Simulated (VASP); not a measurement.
Set up this calculation in VASP 6.6.1, as the native input.

* Task: single point
* Functional: LDA
* Potentials or basis: VASP PAW LDA potentials, release 64 (Sc_sv, Ga_d)
* Cutoff: 520 eV
* k mesh: 10 × 10 × 10
* Occupations: fermi-dirac, width 0.15 eV
* Spin: no spin polarisation
* Dipole correction: no
* Further INCAR settings: ALGO = Normal; EDIFF = 1e-06; NBANDS = 33

The structure of ScGa3 lies in POSCAR:

```
ScGa3
1.0
    3.9990820316      0.0000000000      0.0000000000
    0.0000000000      3.9990820316      0.0000000000
    0.0000000000      0.0000000000      3.9990820316
Sc Ga
1 3
Direct
    0.0000000000      0.0000000000      0.0000000000
    0.0000000000      0.5000000000      0.5000000000
    0.5000000000      0.0000000000      0.5000000000
    0.5000000000      0.5000000000      0.0000000000
```

The input as run:

INCAR

```
SYSTEM = ScGa3
PREC = Accurate
ENCUT = 520
EDIFF = 1E-6
ISMEAR = -1
SIGMA = 0.15
LREAL = .FALSE.
LASPH = .TRUE.
NELM = 100
ALGO = Normal
ISIF = 2
LWAVE = .FALSE.
LCHARG = .FALSE.
GGA = CA
NBANDS = 33
```

KPOINTS

```
Automatic mesh
0
G
  10 10 10
  0 0 0
```

Potentials or basis: VASP PAW LDA potentials, release 64 (Sc_sv, Ga_d).

Run with:

```bash
$ cat potpaw_LDA.64/Sc_sv/POTCAR potpaw_LDA.64/Ga_d/POTCAR > POTCAR
$ mpirun -np 1 vasp_std > vasp.out
```

Results of the run:

* Pressure: 0.4 GPa
* Band gap on the k mesh: zero (bands 25 and 26 overlap by 3.63 eV)

Wall time 70 s on 1 thread of Intel(R) Xeon(R) Platinum 8488C (Sapphire Rapids), on a shared host, peak memory 0.22 GiB.
